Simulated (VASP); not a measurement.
The system is Cu3C.

```
CELL_PARAMETERS angstrom
0.00000 2.74573 2.74573
2.74573 0.00000 2.74573
2.74573 2.74573 0.00000
ATOMIC_POSITIONS crystal
Cu 0.25000 0.25000 0.25000
Cu 0.75000 0.75000 0.75000
Cu 0.50000 0.50000 0.50000
C 0.00000 0.00000 0.00000
```

The cell was generated, and may not be a known phase.

* Program: VASP 6.6.1
* Task: relaxation of cell and atoms
* Functional: PBE
* Potentials or basis: VASP PAW PBE potentials, release 64 (Cu, C)
* Cutoff: 600 eV
* k mesh: 6 × 6 × 6
* Occupations: gaussian, width 0.2 eV
* Spin: no spin polarisation

At the start: pressure 4.4 GPa; volume 10.35 Å³/atom.

Where does the relaxation end?

Over 3 steps the energy falls by 3.8 meV/atom and the volume is 10.63 Å³/atom (+2.7 %); space group Fm-3m (No. 225, to 0.1 Å) before and after.

The path:
```tsv
step	energy change (eV)	largest force (eV/Å)	pressure (GPa)	volume (Å³)
1	0.0000	0.0000	4.37	41.40
2	-0.0115	0.0000	-1.93	43.11
3	-0.0151	0.0000	-0.03	42.54
```

Final structure:
```
Cu C
1.0
     0.00000    2.77066    2.77066
     2.77066    0.00000    2.77066
     2.77066    2.77066    0.00000
Cu C
3 1
Direct
  0.25000 0.25000 0.25000
  0.75000 0.75000 0.75000
  0.50000 0.50000 0.50000
  0.00000 0.00000 0.00000
```

Time and hardware: the PBE cell relaxation behind this (4 atoms in its input) took 2.6 min (wall time) on one MPI rank of Intel Xeon 8481C. Command: `mpirun -np 1 vasp_std > vasp.out`. The host was shared, so the time is rough.
